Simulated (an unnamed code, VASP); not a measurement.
# Ti: VASP beside the unnamed code

```xyz
2
Lattice="2.9888 0.0000 0.0000 -1.4944 2.5884 0.0000 0.0000 0.0000 4.7416" Properties=species:S:1:pos:R:3 pbc="T T T"
Ti    1.4944    0.8628    3.5562
Ti    0.0000    1.7256    1.1854
```

Alike in both runs: task single point; functional PBE0; k mesh 6 × 6 × 4; occupations fermi-dirac, width 0.05 eV; no spin polarisation.

|  | VASP | unnamed code |
| --- | --- | --- |
| version | VASP 6.6.1 | unnamed code |
| potentials or method | VASP PAW PBE potentials, release 64 (Ti_sv) | unnamed-code PAW |
| plane-wave cutoff (eV) | 520 | 420 |
| valence electrons in the cell | 24 | 24 |

|  | VASP | unnamed code | unnamed code less VASP |
| --- | --- | --- | --- |
| gap on the k mesh at the Fermi level (eV) | none | none | - |
| pressure (GPa) | -8.0 | -7.5 | +0.53 |
| traceless stress, the component that is largest in VASP (GPa) | 1.12 | 1.14 | +0.021 |

A gap of «none» marks a metal or a gap that the smearing closes. The functional is the same, so the differences come from potentials, cutoffs and numerics.

The k mesh is coarse, so the values compare programs but aren't converged.

Cost of the runs:

- unnamed code: 27 s of wall time on 1 NVIDIA H100 GPU, with 2 threads of an AMD EPYC 7R13 (Zen 3).

Each run was timed once on a shared host, so it is rough. A run may also have computed things that aren't shown. The unnamed code was a development build. These times show the scale of the cost.
